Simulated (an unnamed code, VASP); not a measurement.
Given: the input of a run of the unnamed code on TlBr.

Contents of input.yaml:

```yaml
crystal:
  lattice:
    - [4.0323744272, 0.0, 0.0]
    - [0.0, 4.0323744272, 0.0]
    - [0.0, 0.0, 4.0323744272]
  atoms:
    - { symbol: Tl, position: [0.0, 0.0, 0.0] }
    - { symbol: Br, position: [0.5, 0.5, 0.5] }
kpoints:
  mp_grid: { grid: [7, 7, 7] }
scf:
  occupations: { method: fermi_dirac, width: 0.05 }
hamiltonian:
  xc: pbesol
  pseudopotentials: { kind: all_electron, lapw: { basis_error: 0.0005 } }
output:
  forces: true
  stress: true
  eigenvalues: true
```

Potentials or basis: all-electron LAPW, scalar-relativistic.

Run with:

```console
$ dft run input.yaml --threads 1 --pin off --max-ram 3072MiB --backend cpu --events-out ev --progress --plain --runs-dir out
```

Question: Set up the same calculation for VASP 6.6.1. Potentials there: VASP PAW PBE potentials, release 64 (Tl_d, Br).

Answer: As run (the cutoff follows the program's own potentials):

File INCAR:

```
PREC = Accurate ; ENCUT = 500
EDIFF = 1E-6 ; ISMEAR = -1
SIGMA = 0.05 ; LREAL = F
LASPH = T ; NELM = 120
ALGO = Normal ; ISIF = 2
LWAVE = F ; LCHARG = T
GGA = PS ; LELF = T
LVHAR = T ; NBANDS = 17
GGA_COMPAT = F
```

File KPOINTS:

```
Automatic mesh
0
Gamma
  7 7 7
```

The input POSCAR:

```
TlBr
1.0
    4.0323744272      0.0000000000      0.0000000000
    0.0000000000      4.0323744272      0.0000000000
    0.0000000000      0.0000000000      4.0323744272
Tl Br
1 1
Direct
    0.0000000000      0.0000000000      0.0000000000
    0.5000000000      0.5000000000      0.5000000000
```

Potentials or basis: VASP PAW PBE potentials, release 64 (Tl_d, Br).

Launch:

```console
$ cat potpaw_PBE.64/Tl_d/POTCAR potpaw_PBE.64/Br/POTCAR > POTCAR
$ mpirun -np 1 vasp_std > vasp.out
```

Both were run:

|  | VASP | unnamed code | unnamed code less VASP |
| --- | --- | --- | --- |
| gap on the k mesh at the Fermi level (eV) | 2.25 | 2.24 | -0.003 |
| least direct gap on the mesh (eV) | 2.25 | 2.24 | -0.003 |
| pressure (GPa) | -1.9 | -1.9 | +0.03 |

VASP's potentials were made for PBE, not for PBEsol. The unnamed code ran all-electron here, and VASP with PAW potentials.

Spin-orbit coupling is off throughout.

How long it took:

- unnamed code: 6 s of wall time on 1 thread of an Arm Neoverse V2, started by `dft run input.yaml --threads 1 --pin off --max-ram 3072MiB --backend cpu --events-out ev --progress --plain --runs-dir out`.

Each time is that of a single run on a shared host, so it is rough. A time includes anything else that the run computed. The unnamed code was a development build. These times show the scale of the cost.
